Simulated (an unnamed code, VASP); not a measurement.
**GaN: VASP beside the unnamed code**

```
Ga N
1.0
     3.18317    0.00000    0.00000
    -1.59159    2.75671    0.00000
     0.00000    0.00000    5.18378
Ga N
2 2
Direct
  0.33333 0.66667 0.97239
  0.66667 0.33333 0.47239
  0.33333 0.66667 0.40461
  0.66667 0.33333 0.90461
```

Change from the starting cell: polar distortion scaled by 0.55.

Alike in both runs: task single point; functional r2SCAN; k mesh 15 × 15 × 8; no spin polarisation.

|  | VASP | unnamed code |
| --- | --- | --- |
| version | VASP 6.6.1 | unnamed code |
| potentials or method | VASP PAW PBE potentials, release 64 (Ga_d, N) | scalar-relativistic, plane waves, PAW |
| plane-wave cutoff (eV) | 520 | 600 |
| occupations | gaussian, width 0.01 eV | fixed |
| valence electrons in the cell | 36 | 36 |

```tsv
	VASP	unnamed code	unnamed code less VASP
gap on the k mesh at the Fermi level (eV)	2.20	2.20	-0.001
least direct gap on the mesh (eV)	2.20	2.20	-0.001
pressure (GPa)	6.3	5.2	-1.12
traceless stress, the component that is largest in VASP (GPa)	-11.27	-10.30	+0.972
rms of the force components (eV/Å)	0.823	0.802	-0.0215
```

VASP's potentials were made for PBE, not for r2SCAN. Atom by atom the forces differ by 0.021 eV/Å (rms over components).

Run times:

|  | VASP | unnamed code |
| --- | --- | --- |
| wall time | not given | 35 s |
| run on | 1 core | 4 threads |
| processor | Intel Xeon Platinum 8488C (Sapphire Rapids) | AMD EPYC 7R43 (Zen 3) |
| launch command | `mpirun -np 1 vasp_std > vasp.out` | `dft run input.yaml --threads 4 --pin off --max-ram 10240MiB --backend cpu --events-out ev --progress --plain --runs-dir out` |

Each time is that of a single run on a host shared with other jobs, which can slow it. A time includes anything else that the run computed. The unnamed code was a development build. These times show the scale of the cost.
